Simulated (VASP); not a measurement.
# SiC (Imm2) in VASP: further runs

Runs on SiC. Level: PBEsol. Tasks: relaxation of the atoms.

Everything below comes from runs of VASP 6.6.1. Logs are shortened: lines on timing, memory, paths and dates and some standing lists are left out, and cuts for length are marked.

## 1. The cell of the first run

The structure is orthorhombic, space group Imm2 (No. 44). The conventional cell has a = 3.083 Å, b = 3.112 Å, c = 4.340 Å, α = 90.00°, β = 90.00°, γ = 90.00°. Si (site symmetry mm2) has 4 C at 1.89 Å within 2.5 Å. Within 2.5 Å of C (site symmetry mm2) lie 4 Si at 1.89 Å.

## 2. Relaxation of the atoms, PBEsol (strained cell)

INCAR

```
PREC = Accurate
ENCUT = 520
EDIFF = 1E-7
ISMEAR = 0
SIGMA = 0.02
LREAL = False
LASPH = True
NELM = 120
ALGO = Normal
ISIF = 2
LWAVE = False
LCHARG = False
GGA = PS
IBRION = 2
NSW = 60
EDIFFG = -0.002
GGA_COMPAT = False
NELMIN = 4
```

KPOINTS

```
Automatic mesh
0
Gamma
  10 10 10
```

POSCAR

```
SiC
1.0
    0.0102422756      2.1899722094      2.1701756796
    2.1899722094      0.0102422756      2.1701756796
    2.2002144850      2.2002144850      0.0000000000
Si C
1 1
Direct
    0.0004441838      0.0004441838     -0.0004441838
    0.2495558162      0.2495558162      0.2504441838
```

Potentials or basis: VASP PAW PBE potentials, release 64 (Si, C).

The run is started by

```bash
$ cat potpaw_PBE.64/Si/POTCAR potpaw_PBE.64/C/POTCAR > POTCAR
$ mpirun -np 1 vasp_std > vasp.out
```

OUTCAR:

```text
PREC = Accurate
   ENCUT = 520
   EDIFF = 1E-7
   ISMEAR = 0
   LREAL = False
   LASPH = True
   NELM = 120
   ISIF = 2
   GGA = PS
   IBRION = 2
   NSW = 60
   EDIFFG = -0.002
   NELMIN = 4

 ion  position               nearest neighbor table
   1  0.000  0.000  1.000-   2 1.89   2 1.89   2 1.89   2 1.89
   2  0.250  0.250  0.250-   1 1.89   1 1.89   1 1.89   1 1.89

  LATTYP: Found a body centered orthorhombic cell.
 ALAT       =     3.0826036347
 B/A-ratio  =     1.0093977473
 C/A-ratio  =     1.4080147413

  Lattice vectors:

 A1 = (   2.1899722094,   0.0102422756,  -2.1701756796)
 A2 = (  -2.1899722094,  -0.0102422756,  -2.1701756796)
 A3 = (   0.0102422756,   2.1899722094,   2.1701756796)

Analysis of symmetry for initial positions (statically):
=====================================================================
 Subroutine PRICEL returns:
 Original cell was already a primitive cell.

 Routine SETGRP: Setting up the symmetry group for a
 body centered orthorhombic supercell.

 Subroutine GETGRP returns: Found  4 space group operations
 (whereof  4 operations were pure point group operations)
 out of a pool of  8 trial point group operations.

The static configuration has the point symmetry C_2v.

Analysis of symmetry for dynamics (positions and initial velocities):
=====================================================================
 Subroutine PRICEL returns:
 Original cell was already a primitive cell.

 Routine SETGRP: Setting up the symmetry group for a
 body centered orthorhombic supercell.

 Subroutine GETGRP returns: Found  4 space group operations
 (whereof  4 operations were pure point group operations)
 out of a pool of  8 trial point group operations.

The dynamic configuration has the point symmetry C_2v.

 Subroutine INISYM returns: Found  4 space group operations
 (whereof  4 operations are pure point group operations),
 and found     1 'primitive' translations

----------------------------------------------------------------------------------------

                                     Primitive cell

  volume of cell :      20.8158

  direct lattice vectors                    reciprocal lattice vectors
     0.010242276  2.189972209  2.170175680    -0.229386215  0.229386215  0.230396094
     2.189972209  0.010242276  2.170175680     0.229386215 -0.229386215  0.230396094
     2.200214485  2.200214485  0.000000000     0.227250572  0.227250572 -0.230396094

  length of vectors
     3.083138930  3.083138930  3.111573165     0.397892488  0.397892488  0.395433945

  position of ions in fractional coordinates (direct lattice)
     0.000444184  0.000444184  0.999555816
     0.249555816  0.249555816  0.250444184

  ion indices of the primitive-cell ions
   primitive index   ion index
                 1           1
                 2           2

----------------------------------------------------------------------------------------

 KPOINTS: Automatic mesh

Automatic generation of k-mesh.
 Grid dimensions read from file:
 generate k-points for:   10   10   10

 Generating k-lattice:

  Cartesian coordinates                     Fractional coordinates (reciprocal lattice)
    -0.022938622  0.022938622  0.023039609     0.100000000  0.000000000  0.000000000
     0.022938622 -0.022938622  0.023039609     0.000000000  0.100000000  0.000000000
     0.022725057  0.022725057 -0.023039609     0.000000000  0.000000000  0.100000000

  Length of vectors
     0.039789249  0.039789249  0.039543395

  Shift w.r.t. Gamma in fractional coordinates (k-lattice)
     0.000000000  0.000000000  0.000000000

 Subroutine IBZKPT returns following result:
 ===========================================

 Found    171 irreducible k-points:

 Following reciprocal coordinates:
            Coordinates               Weight
  0.000000  0.000000  0.000000      1.000000
  0.100000  0.000000  0.000000      4.000000
  0.200000  0.000000  0.000000      4.000000
  0.300000  0.000000  0.000000      4.000000
  0.400000  0.000000  0.000000      4.000000
  0.500000  0.000000  0.000000      2.000000
[... 16 lines left out ...]
  0.300000  0.300000  0.000000      2.000000
  0.400000  0.300000  0.000000      4.000000
 [... further k-points ...]
   k-points           NKPTS =    171   k-points in BZ     NKDIM =    171   number of bands    NBANDS=      8
   number of dos      NEDOS =    301   number of ions     NIONS =      2
   total plane-waves  NPLWV =  13824
   dimension x,y,z NGX =    24 NGY =   24 NGZ =   24
   dimension x,y,z NGXF=    48 NGYF=   48 NGZF=   48
   ions per type =               1   1
   NGX,Y,Z   is equivalent  to a cutoff of  12.94, 12.94, 12.82 a.u.
   NGXF,Y,Z  is equivalent  to a cutoff of  25.88, 25.88, 25.65 a.u.
 SYSTEM =  unknown system
   PREC   = accura    normal or accurate (medium, high low for compatibility)
   ISTART =      0    job   : 0-new  1-cont  2-samecut
   ICHARG =      2    charge: 1-file 2-atom 10-const
   ISPIN  =      1    spin polarized calculation?
   LNONCOLLINEAR =      F non collinear calculations
   LSORBIT =      F    spin-orbit coupling
   LASPH  =      T    aspherical Exc in radial PAW
   ENCUT  =  520.0 eV  38.22 Ry    6.18 a.u.   5.73  5.73  5.79*2*pi/ulx,y,z
   NELM   =    120;   NELMIN=  4; NELMDL= -5     # of ELM steps
   EDIFF  = 0.1E-06   stopping-criterion for ELM
   LREAL  =      F    real-space projection
   EDIFFG = -.2E-02   stopping-criterion for IOM
   NSW    =     60    number of steps for IOM
   IBRION =      2    ionic relax: 0-MD 1-quasi-New 2-CG
   NFREE  =      1    steps in history (QN), initial steepest desc. (CG)
   ISIF   =      2    stress and relaxation
   ISYM   =      2    0-nonsym 1-usesym 2-fastsym
   POTIM  = 0.5000    time-step for ionic-motion
   TEBEG  =    0.0;   TEEND  =   0.0 temperature during run
   PSTRESS=    0.0 pullay stress
   NELECT =       8.0000    total number of electrons
   NUPDOWN=      -1.0000    fix difference up-down
   EMIN   =  10.00;   EMAX   =-10.00  energy-range for DOS
   EFERMI =   0.00;   METHOD = LEGACY
   ISMEAR =     0;   SIGMA  =   0.02  broadening in eV -4-tet -1-fermi 0-gaus
   EFERMI_NEDOS =   21; number of points for ismear=-14 and -15
   IALGO  =     38    algorithm
   IMIX   =      4    mixing-type and parameters
     AMIX     =   0.40;   BMIX     =  1.00
     AMIX_MAG =   1.60;   BMIX_MAG =  1.00
  volume/ion in A,a.u.               =      10.41        70.24
  Fermi-wavevector in a.u.,A,eV,Ry     =   1.190257  2.249259 19.275523  1.416711
  Thomas-Fermi vector in A             =   2.326345
   LORBIT       =      0    0 simple, 1 ext, 2 COOP (PROOUT), +10 PAW based schemes
   GGA     = PS    functional components
   LHFCALC =     F    Hartree Fock is set to
   AEXX    =    0.0000 exact exchange contribution
   IVDW    =     0    specifies the selected vdW correction
   LEPSILON=     F    determine dielectric tensor
   LRPA    =     F    only Hartree local field effects (RPA)
 conjugate gradient relaxation of ions
 non-spin polarized calculation
 Gauss-broadening in eV      SIGMA  =   0.02
  energy-cutoff  :      520.00
  volume of cell :       20.82
 maximum number of plane-waves:       572
   NGX = 11   NGY = 11   NGZ = 11

--------------------------------------- Ionic step        1  -------------------------------------------

 number of electron       8.0000001 magnetization

 Free energy of the ion-electron system (eV)
  ---------------------------------------------------
  ext. energy  EPLUGINS =         0.00000000
  ---------------------------------------------------
  free energy    TOTEN  =       -15.91240002 eV

  energy without entropy =      -15.91240002  energy(sigma->0) =      -15.91240002

------------------------ aborting loop because EDIFF is reached ----------------------------------------

  FORCE on cell =-STRESS in cart. coord.  units (eV):
  Direction    XX          YY          ZZ          XY          YZ          ZX
  --------------------------------------------------------------------------------------
  -------------------------------------------------------------------------------------
  Total       -0.2437567     -0.2437567      0.0452714     -0.2928931      0.0000000      0.0000000
  in kB      -18.7617989    -18.7617989      3.4845146    -22.5437971      0.0000000      0.0000000
  external PRESSURE =     -11.3463611 kB  Pullay stress =       0.0000000 kB

 VOLUME and BASIS-vectors are now :
 -----------------------------------------------------------------------------
  energy-cutoff  :      520.00
  volume of cell :       20.82
      direct lattice vectors                 reciprocal lattice vectors
     0.010242276  2.189972209  2.170175680    -0.229386215  0.229386215  0.230396094
     2.189972209  0.010242276  2.170175680     0.229386215 -0.229386215  0.230396094
     2.200214485  2.200214485  0.000000000     0.227250572  0.227250572 -0.230396094
[... 37 lines left out ...]
 POSITION                                       TOTAL-FORCE (eV/Angst)
 -----------------------------------------------------------------------------------
      2.20021      2.20021      0.00215         0.000000      0.000000     -0.003739
      1.10011      1.10011      1.08294         0.000000      0.000000      0.003739
 -----------------------------------------------------------------------------------
    total drift:                                0.000000      0.000000      0.000055

  FREE ENERGIE OF THE ION-ELECTRON SYSTEM (eV)
  ---------------------------------------------------
  free  energy   TOTEN  =       -15.9124001776 eV

  energy  without entropy=      -15.9124001776  energy(sigma->0) =      -15.91240018

--------------------------------------- Ionic step        3  -------------------------------------------

 number of electron       8.0000001 magnetization

 Free energy of the ion-electron system (eV)
  ---------------------------------------------------
  ext. energy  EPLUGINS =         0.00000000
  ---------------------------------------------------
  free energy    TOTEN  =       -15.91240055 eV

  energy without entropy =      -15.91240055  energy(sigma->0) =      -15.91240055

 E-fermi :   8.1890     XC(G=0): -11.4793

 val. band max:        8.0297768246   @ k =   0.0000   0.0000   0.0000
 cond. band min:       9.1702772748   @ k =   0.5000   0.5000   0.0000
 fundamental gap:      1.1405004502
 Fermi energy:         8.1890414592

 k-point     1 :       0.0000    0.0000    0.0000
  band No.  band energies     occupation
      1      -7.3874      2.00000
      2       7.9254      2.00000
      3       8.0156      2.00000
      4       8.0298      2.00000
      5      14.0878      0.00000
      6      15.1021      0.00000
      7      15.1962      0.00000
      8      15.2983      0.00000

 k-point     2 :       0.1000    0.0000    0.0000
  band No.  band energies     occupation
      1      -7.1908      2.00000
      2       7.0139      2.00000
      3       7.7856      2.00000
      4       7.8906      2.00000
      5      14.3005      0.00000
      6      15.3486      0.00000
      7      15.4596      0.00000
      8      15.5769      0.00000
[... 221 lines left out ...]
 k-point    23 :       0.3000    0.3000    0.0000
  band No.  band energies     occupation
      1      -5.0894      2.00000
      2       3.6937      2.00000
      3       5.4869      2.00000
      4       5.6393      2.00000
      5      11.0176      0.00000
      6      13.4004      0.00000
      7      19.3659      0.00000
      8      19.4078      0.00000

 k-point    24 :       0.4000    0.3000    0.0000
  band No.  band energies     occupation
      1      -4.2100      2.00000
      2       2.4714      2.00000
      3       4.8450      2.00000
      4       5.2180      2.00000
      5      10.6762      0.00000
      6      13.4298      0.00000
      7      19.5023      0.00000
      8      19.7504      0.00000

 [... further k-points ...]

------------------------ aborting loop because EDIFF is reached ----------------------------------------

  FORCE on cell =-STRESS in cart. coord.  units (eV):
  Direction    XX          YY          ZZ          XY          YZ          ZX
  --------------------------------------------------------------------------------------
  -------------------------------------------------------------------------------------
  Total       -0.2438796     -0.2438796      0.0451191     -0.2908813      0.0000000      0.0000000
  in kB      -18.7712627    -18.7712627      3.4727858    -22.3889525      0.0000000      0.0000000
  external PRESSURE =     -11.3565799 kB  Pullay stress =       0.0000000 kB

 VOLUME and BASIS-vectors are now :
 -----------------------------------------------------------------------------
  energy-cutoff  :      520.00
  volume of cell :       20.82
      direct lattice vectors                 reciprocal lattice vectors
     0.010242276  2.189972209  2.170175680    -0.229386215  0.229386215  0.230396094
     2.189972209  0.010242276  2.170175680     0.229386215 -0.229386215  0.230396094
     2.200214485  2.200214485  0.000000000     0.227250572  0.227250572 -0.230396094

 POSITION                                       TOTAL-FORCE (eV/Angst)
 -----------------------------------------------------------------------------------
      2.20021      2.20021      0.00205         0.000000      0.000000     -0.000003
      1.10011      1.10011      1.08304        -0.000000     -0.000000      0.000003
 -----------------------------------------------------------------------------------
    total drift:                                0.000000      0.000000      0.000039

  FREE ENERGIE OF THE ION-ELECTRON SYSTEM (eV)
  ---------------------------------------------------
  free  energy   TOTEN  =       -15.9124005491 eV

  energy  without entropy=      -15.9124005491  energy(sigma->0) =      -15.91240055

 reached required accuracy - stopping structural energy minimisation
```

Run time: 46 s. Hardware: 1 thread of Oxide Virtual Turin-like, shared host; peak memory 0.11 GiB.

What came out:

| Item | Value |
| --- | --- |
| Free energy | -15.9124 eV |
| Energy gained by relaxing | 0.0 meV/atom |
| Ionic steps | 3 |
| Pressure after relaxing | -1.1 GPa |
| Band gap on the k mesh | 1.14 eV (least direct gap 4.36 eV) |

Final structure:
```
Si C
1.0
     0.01024    2.18997    2.17018
     2.18997    0.01024    2.17018
     2.20021    2.20021    0.00000
Si C
1 1
Cartesian
  2.2002 2.2002 0.0020
  1.1001 1.1001 1.0830
```

Caveat: the cell differs from its parent crystal (strained cell); the PAW data sets were made with another functional, which shifts forces and pressure a little.

## 3. Relaxation of the atoms, PBEsol (strained cell)

INCAR

```
SYSTEM = SiC
PREC = Accurate
ENCUT = 520
EDIFF = 1E-7
ISMEAR = 0
SIGMA = 0.02
LREAL = .FALSE.
LASPH = .TRUE.
NELM = 120
ALGO = Normal
ISIF = 2
LWAVE = .FALSE.
LCHARG = .FALSE.
GGA = PS
IBRION = 2
NSW = 60
EDIFFG = -0.002
GGA_COMPAT = .FALSE.
NELMIN = 4
```

KPOINTS

```
Automatic mesh
0
G
  10 10 10
  0 0 0
```

POSCAR

```
SiC
1.0
    0.0035373615      2.1966771235      2.1718865305
    2.1966771235      0.0035373615      2.1718865305
    2.2002144850      2.2002144850      0.0000000000
Si C
1 1
Direct
    0.0006239038      0.0006239038     -0.0006239038
    0.2493760962      0.2493760962      0.2506239038
```

Potentials or basis: VASP PAW PBE potentials, release 64 (Si, C).

The run is started by

```bash
$ cat potpaw_PBE.64/Si/POTCAR potpaw_PBE.64/C/POTCAR > POTCAR
$ mpirun -np 1 vasp_std > vasp.out
```

Run time: 70 s. Hardware: 1 thread of Oxide Virtual Turin-like, shared host; peak memory 0.12 GiB.

Results (log left out):

* Free energy: -15.9114 eV
* Energy gained by relaxing: 0.1 meV/atom
* Ionic steps: 3
* Pressure after relaxing: -2.6 GPa
* Band gap on the k mesh: 1.13 eV (least direct gap 4.41 eV)

Stress tensor (GPa, compression positive):
```
-3.55 -0.76  0.00
-0.76 -3.55  0.00
 0.00  0.00 -0.77
```

The path:
```
step  energy change (eV)  largest force (eV/Å)  pressure (GPa)
   1              0.0000                0.0751           -2.63
   2             -0.0001                0.0593           -2.62
   3             -0.0002                0.0001           -2.62
```

Final structure:
```yaml
crystal:
  lattice:
    - [0.00354, 2.19668, 2.17189]
    - [2.19668, 0.00354, 2.17189]
    - [2.20021, 2.20021, 0.00000]
  atoms:
    - { symbol: Si, position: [0.00016, 0.00016, 0.99984] }
    - { symbol: C, position: [0.24984, 0.24984, 0.25016] }
```

Levels at points of the mesh, in eV from the valence-band top:
```tsv
k point	band 1	band 2	band 3	band 4	band 5	band 6	band 7	band 8
(0.00, 0.00, 0.00)	-15.37	-0.09	-0.06	0.00	5.98	7.08	7.09	7.15
(0.50, 0.00, 0.00)	-11.81	-8.57	-1.19	-1.04	5.17	6.93	7.13	9.79
(0.50, 0.50, 0.00)	-10.31	-7.75	-3.34	-3.29	1.13	3.97	13.72	13.73
(0.00, 0.00, 0.50)	-11.83	-8.58	-1.16	-1.03	5.22	6.98	7.13	9.80
(0.50, 0.00, 0.50)	-10.40	-7.89	-3.20	-3.19	1.23	4.17	13.59	13.94
```

Caveat: the cell differs from its parent crystal (strained cell); the PAW data sets were made with another functional, which shifts forces and pressure a little.
